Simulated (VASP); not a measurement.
# Be16HS16 (a cell with a defect) in VASP: further runs

Be16HS16 (a cell with a defect) is run at these levels: PBE; tasks: single point.

Program: VASP 6.6.1. These are calculated values, not measurements. Logs are shortened: lines on timing, memory, paths and dates and some standing lists are left out, and cuts for length are marked.

## (1) The cell of the first run

The cell holds a defect, 33 atoms: a = 8.446 Å, b = 8.446 Å, c = 8.446 Å, α = 109.47°, β = 109.47°, γ = 109.47°.

## (2) Single point, PBE (with an interstitial atom, then relaxed in part)

INCAR reads:

```
SYSTEM = Be16HS16
ALGO = Normal
EDIFF = 1E-6
ENCUT = 520
GGA = PE
ISIF = 2
ISMEAR = 0
LASPH = .True.
LCHARG = .False.
LREAL = Auto
LWAVE = .False.
NBANDS = 86
NELECT = 128.0
NELM = 100
PREC = Accurate
SIGMA = 0.01
```

KPOINTS reads:

```
Automatic mesh
0
Gamma
  2 2 2
  0.5 0.5 0.5
```

POSCAR reads:

```
Be16HS16
1.0
    4.8761188970      4.8761188970      4.8761188970
   -4.8761188970     -4.8761188970      4.8761188970
    4.8761188970     -4.8761188970     -4.8761188970
Be S H
16 16 1
Direct
    0.7550078059      0.2550078059      0.0000000000
    0.0059146861      0.0000000000      0.0000000000
    0.7500000000      0.5000000000      0.7500000000
    0.0000000000      0.2500000000      0.7500000000
    0.2449921941      0.0000000000      0.7449921941
    0.2449921941      0.7449921941      0.0000000000
    0.5000000000      0.5059146861      0.0000000000
    0.7550078059      0.0000000000      0.2550078059
    0.7500000000      0.7500000000      0.5000000000
   -0.0059146861      0.4940853139      0.4940853139
    0.2500000000      0.2500000000      0.5000000000
    0.5000000000      0.0000000000      0.5059146861
    0.5000000000      0.7449921941      0.7449921941
    0.0000000000      0.7500000000      0.2500000000
    0.2500000000      0.5000000000      0.2500000000
    0.5000000000      0.2550078059      0.2550078059
    0.7502583527      0.2502583527      0.7490927255
   -0.0011656272      0.0000000000      0.7497416473
    0.7509072745      0.5011656272      0.5011656272
    0.0011656272      0.2509072745      0.5011656272
    0.2497416473      0.0000000000      0.4988343728
    0.2547358968      0.7547358968      0.7547358968
    0.5000000000      0.4988343728      0.7497416473
    0.7452641032      0.0000000000      0.0000000000
    0.7502583527      0.7490927255      0.2502583527
    0.0011656272      0.5011656272      0.2509072745
    0.2490927255      0.2502583527      0.2502583527
    0.5000000000      0.0000000000      0.2452641032
    0.5000000000      0.7497416473      0.4988343728
   -0.0011656272      0.7497416473      0.0000000000
    0.2497416473      0.4988343728      0.0000000000
    0.5000000000      0.2452641032      0.0000000000
    0.5000000000      0.0000000000      0.0000000000
```

Potentials or basis: VASP PAW PBE potentials, release 64 (Be, S, H).

Command:

```sh
$ cat potpaw_PBE.64/Be/POTCAR potpaw_PBE.64/S/POTCAR potpaw_PBE.64/H/POTCAR > POTCAR
$ mpirun -np 1 vasp_std > vasp.out
```

OUTCAR:

```text
SYSTEM = Be16HS16
   EDIFF = 1E-6
   ENCUT = 520
   GGA = PE
   ISIF = 2
   ISMEAR = 0
   LASPH = .True.
   LREAL = Auto
   NELECT = 128.0
   NELM = 100
   PREC = Accurate

 ion  position               nearest neighbor table
   1  0.755  0.255  0.000-  17 2.09  26 2.09  24 2.13  32 2.13
   2  0.006  0.000  0.000-  18 2.09  27 2.09  30 2.09  24 2.20
   3  0.750  0.500  0.750-  17 2.11  19 2.11  23 2.11  30 2.11
   4  0.000  0.250  0.750-  17 2.11  18 2.11  20 2.11  31 2.11
   5  0.245  0.000  0.745-  18 2.09  21 2.09  22 2.13  32 2.13
   6  0.245  0.745  0.000-  30 2.09  31 2.09  22 2.13  28 2.13
[... 24 lines left out ...]
  31  0.250  0.499  0.000-   6 2.09   7 2.09   4 2.11  15 2.11
  32  0.500  0.245  0.000-   1 2.13   5 2.13  16 2.13   7 2.20
  33  0.500  0.000  0.000-

  LATTYP: Found a body centered cubic cell.
 ALAT       =     9.7522377940

  Lattice vectors:

 A1 = (   4.8761188970,   4.8761188970,   4.8761188970)
 A2 = (  -4.8761188970,  -4.8761188970,   4.8761188970)
 A3 = (   4.8761188970,  -4.8761188970,  -4.8761188970)

Analysis of symmetry for initial positions (statically):
=====================================================================
 Subroutine PRICEL returns:
 Original cell was already a primitive cell.

 Routine SETGRP: Setting up the symmetry group for a
 body centered cubic supercell.

 Subroutine GETGRP returns: Found 24 space group operations
 (whereof  6 operations were pure point group operations)
 out of a pool of 48 trial point group operations.

The static configuration has the point symmetry C_3v.
 The point group associated with its full space group is T_d .

Analysis of symmetry for dynamics (positions and initial velocities):
=====================================================================
 Subroutine PRICEL returns:
 Original cell was already a primitive cell.

 Routine SETGRP: Setting up the symmetry group for a
 body centered cubic supercell.

 Subroutine GETGRP returns: Found 24 space group operations
 (whereof  6 operations were pure point group operations)
 out of a pool of 48 trial point group operations.

The dynamic configuration has the point symmetry C_3v.
 The point group associated with its full space group is T_d .

 Subroutine INISYM returns: Found 24 space group operations
 (whereof  6 operations are pure point group operations),
 and found     1 'primitive' translations

----------------------------------------------------------------------------------------

                                     Primitive cell

  volume of cell :     463.7489

  direct lattice vectors                    reciprocal lattice vectors
     4.876118897  4.876118897  4.876118897     0.102540568  0.000000000  0.102540568
    -4.876118897 -4.876118897  4.876118897     0.000000000 -0.102540568  0.102540568
     4.876118897 -4.876118897 -4.876118897     0.102540568 -0.102540568  0.000000000

  length of vectors
     8.445685673  8.445685673  8.445685673     0.145014262  0.145014262  0.145014262

  position of ions in fractional coordinates (direct lattice)
     0.755007806  0.255007806  0.000000000
     0.005914686  0.000000000  0.000000000
     0.750000000  0.500000000  0.750000000
     0.000000000  0.250000000  0.750000000
     0.244992194  0.000000000  0.744992194
     0.244992194  0.744992194  0.000000000
[... 25 lines left out ...]
     0.500000000  0.245264103  0.000000000
     0.500000000  0.000000000  0.000000000

  ion indices of the primitive-cell ions
   primitive index   ion index
                 1           1
                 2           2
                 3           3
                 4           4
                 5           5
                 6           6
[... 25 lines left out ...]
                32          32
                33          33

----------------------------------------------------------------------------------------

 KPOINTS: Automatic mesh

Automatic generation of k-mesh.
 Grid dimensions read from file:
 generate k-points for:    2    2    2

 Generating k-lattice:

  Cartesian coordinates                     Fractional coordinates (reciprocal lattice)
     0.051270284  0.000000000  0.051270284     0.500000000  0.000000000  0.000000000
     0.000000000 -0.051270284  0.051270284     0.000000000  0.500000000  0.000000000
     0.051270284 -0.051270284  0.000000000     0.000000000  0.000000000  0.500000000

  Length of vectors
     0.072507131  0.072507131  0.072507131

  Shift w.r.t. Gamma in fractional coordinates (k-lattice)
     0.500000000  0.500000000  0.500000000

 Subroutine IBZKPT returns following result:
 ===========================================

 Found      2 irreducible k-points:

 Following reciprocal coordinates:
            Coordinates               Weight
  0.250000  0.250000  0.250000      2.000000
 -0.250000  0.250000  0.250000      6.000000
   k-points           NKPTS =      2   k-points in BZ     NKDIM =      2   number of bands    NBANDS=     86
   number of dos      NEDOS =    301   number of ions     NIONS =     33
   total plane-waves  NPLWV = 262144
   dimension x,y,z NGX =    64 NGY =   64 NGZ =   64
   dimension x,y,z NGXF=   128 NGYF=  128 NGZF=  128
   ions per type =              16  16   1
   NGX,Y,Z   is equivalent  to a cutoff of  12.60, 12.60, 12.60 a.u.
   NGXF,Y,Z  is equivalent  to a cutoff of  25.20, 25.20, 25.20 a.u.
 SYSTEM =  Be16HS16
   PREC   = accura    normal or accurate (medium, high low for compatibility)
   ISTART =      0    job   : 0-new  1-cont  2-samecut
   ICHARG =      2    charge: 1-file 2-atom 10-const
   ISPIN  =      1    spin polarized calculation?
   LNONCOLLINEAR =      F non collinear calculations
   LSORBIT =      F    spin-orbit coupling
   LASPH  =      T    aspherical Exc in radial PAW
   ENCUT  =  520.0 eV  38.22 Ry    6.18 a.u.  15.70 15.70 15.70*2*pi/ulx,y,z
   NELM   =    100;   NELMIN=  2; NELMDL= -5     # of ELM steps
   EDIFF  = 0.1E-05   stopping-criterion for ELM
   LREAL  =      T    real-space projection
   EDIFFG = 0.1E-04   stopping-criterion for IOM
   NSW    =      0    number of steps for IOM
   IBRION =     -1    ionic relax: 0-MD 1-quasi-New 2-CG
   NFREE  =      0    steps in history (QN), initial steepest desc. (CG)
   ISIF   =      2    stress and relaxation
   ISYM   =      2    0-nonsym 1-usesym 2-fastsym
   POTIM  = 0.5000    time-step for ionic-motion
   TEBEG  =    0.0;   TEEND  =   0.0 temperature during run
   PSTRESS=    0.0 pullay stress
   NELECT =     128.0000    total number of electrons
   NUPDOWN=      -1.0000    fix difference up-down
   EMIN   =  10.00;   EMAX   =-10.00  energy-range for DOS
   EFERMI =   0.00;   METHOD = LEGACY
   ISMEAR =     0;   SIGMA  =   0.01  broadening in eV -4-tet -1-fermi 0-gaus
   EFERMI_NEDOS =   21; number of points for ismear=-14 and -15
   IALGO  =     38    algorithm
   IMIX   =      4    mixing-type and parameters
     AMIX     =   0.40;   BMIX     =  1.00
     AMIX_MAG =   1.60;   BMIX_MAG =  1.00
  volume/ion in A,a.u.               =      14.05        94.83
  Fermi-wavevector in a.u.,A,eV,Ry     =   1.065902  2.014262 15.458214  1.136147
  Thomas-Fermi vector in A             =   2.201469
   LORBIT       =      0    0 simple, 1 ext, 2 COOP (PROOUT), +10 PAW based schemes
   GGA     = PE    functional components
   LHFCALC =     F    Hartree Fock is set to
   AEXX    =    0.0000 exact exchange contribution
   IVDW    =     0    specifies the selected vdW correction
   LEPSILON=     F    determine dielectric tensor
   LRPA    =     F    only Hartree local field effects (RPA)
 non-spin polarized calculation
 Gauss-broadening in eV      SIGMA  =   0.01
  energy-cutoff  :      520.00
  volume of cell :      463.75
 maximum number of plane-waves:     12532
 NGX is ok and might be reduce to    64

 number of electron     127.9999996 magnetization

 Free energy of the ion-electron system (eV)
  ---------------------------------------------------
  ext. energy  EPLUGINS =         0.00000000
  ---------------------------------------------------
  free energy    TOTEN  =      -166.19207856 eV

  energy without entropy =     -166.19207856  energy(sigma->0) =     -166.19207856

 E-fermi :   3.5621     XC(G=0):  -9.6695

 val. band max:        3.4870257868   @ k =   0.2500   0.2500   0.2500
 cond. band min:       5.5143953660   @ k =   0.2500   0.2500   0.2500
 fundamental gap:      2.0273695791
 Fermi energy:         3.5621166552

 k-point     1 :       0.2500    0.2500    0.2500
  band No.  band energies     occupation
      1      -9.2701      2.00000
      2      -8.8592      2.00000
      3      -8.8592      2.00000
      4      -8.8592      2.00000
      5      -7.9089      2.00000
      6      -7.8846      2.00000
[... 68 lines left out ...]
     75       8.8708      0.00000
     76       8.8708      0.00000

 k-point     2 :      -0.2500    0.2500    0.2500
  band No.  band energies     occupation
      1      -9.4453      2.00000
      2      -8.7712      2.00000
      3      -8.5026      2.00000
      4      -8.5026      2.00000
      5      -8.4481      2.00000
      6      -8.0880      2.00000
[... 68 lines left out ...]
     75       9.9081      0.00000
     76       9.9460      0.00000
 [bands above 76 left out]

------------------------ aborting loop because EDIFF is reached ----------------------------------------

  FORCE on cell =-STRESS in cart. coord.  units (eV):
  Direction    XX          YY          ZZ          XY          YZ          ZX
  --------------------------------------------------------------------------------------
  -------------------------------------------------------------------------------------
  Total       -8.1780721     -8.1780721     -8.1780721      0.0000000     -0.0000000      0.0000000
  in kB      -28.2539169    -28.2539169    -28.2539169      0.0000000     -0.0000000      0.0000000
  external PRESSURE =     -28.2539169 kB  Pullay stress =       0.0000000 kB

 VOLUME and BASIS-vectors are now :
 -----------------------------------------------------------------------------
  energy-cutoff  :      520.00
  volume of cell :      463.75
      direct lattice vectors                 reciprocal lattice vectors
     4.876118897  4.876118897  4.876118897     0.102540568  0.000000000  0.102540568
    -4.876118897 -4.876118897  4.876118897     0.000000000 -0.102540568  0.102540568
     4.876118897 -4.876118897 -4.876118897     0.102540568 -0.102540568  0.000000000

 POSITION                                       TOTAL-FORCE (eV/Angst)
 -----------------------------------------------------------------------------------
      2.43806      2.43806      4.92496         0.000000     -0.000000     -0.020252
      0.02884      0.02884      0.02884         0.010531      0.010531      0.010531
      4.87612     -2.43806      2.43806         0.000000     -0.000000     -0.000000
      2.43806     -4.87612     -2.43806         0.000000     -0.000000     -0.000000
      4.82728     -2.43806     -2.43806         0.020252     -0.000000      0.000000
     -2.43806     -2.43806      4.82728         0.000000     -0.000000      0.020252
[... 25 lines left out ...]
      1.24212      1.24212      3.63400         0.011148      0.011148     -0.011148
      2.43806      2.43806      2.43806         0.000000     -0.000000      0.000000
 -----------------------------------------------------------------------------------
    total drift:                                0.000001     -0.000001     -0.000001

  FREE ENERGIE OF THE ION-ELECTRON SYSTEM (eV)
  ---------------------------------------------------
  free  energy   TOTEN  =      -166.1920785560 eV

  energy  without entropy=     -166.1920785560  energy(sigma->0) =     -166.19207856
```

Run time: 2.4 min. Hardware: 1 thread of Intel Xeon 6975P-C (Granite Rapids), shared host; peak memory 0.55 GiB.

What came out:

```
Free energy   : -166.1921 eV
Largest force : 0.020 eV/Å
```

Forces on the atoms (eV/Å):
```
Be   0.000  0.000 -0.020
Be   0.011  0.011  0.011
Be   0.000  0.000  0.000
Be   0.000  0.000  0.000
Be   0.020  0.000  0.000
Be   0.000  0.000  0.020
Be  -0.011 -0.011  0.011
Be  -0.020  0.000  0.000
Be   0.000  0.000  0.000
Be  -0.011  0.011 -0.011
Be   0.000  0.000  0.000
Be   0.011 -0.011 -0.011
Be   0.000 -0.020  0.000
Be   0.000  0.000  0.000
Be   0.000  0.000  0.000
Be   0.000  0.020  0.000
S   -0.009  0.009  0.011
S   -0.011 -0.009 -0.009
S    0.009 -0.011  0.009
S    0.011 -0.009  0.009
S   -0.011  0.009  0.009
S    0.011 -0.011  0.011
S    0.009  0.011 -0.009
S   -0.011 -0.011 -0.011
S    0.011  0.009 -0.009
S    0.009 -0.009  0.011
S   -0.009 -0.011 -0.009
S   -0.011  0.011  0.011
S   -0.009  0.011  0.009
S   -0.009 -0.009 -0.011
S    0.009  0.009 -0.011
S    0.011  0.011 -0.011
H    0.000  0.000  0.000
```

Caveat: the cell carries a net charge on a neutralising background, which shifts energy and pressure; the cell differs from its parent crystal (with an interstitial atom, then relaxed in part); the cell is charged against a uniform background, so pressure and absolute levels hang on convention.

(Part 1 of 2 ends here.)
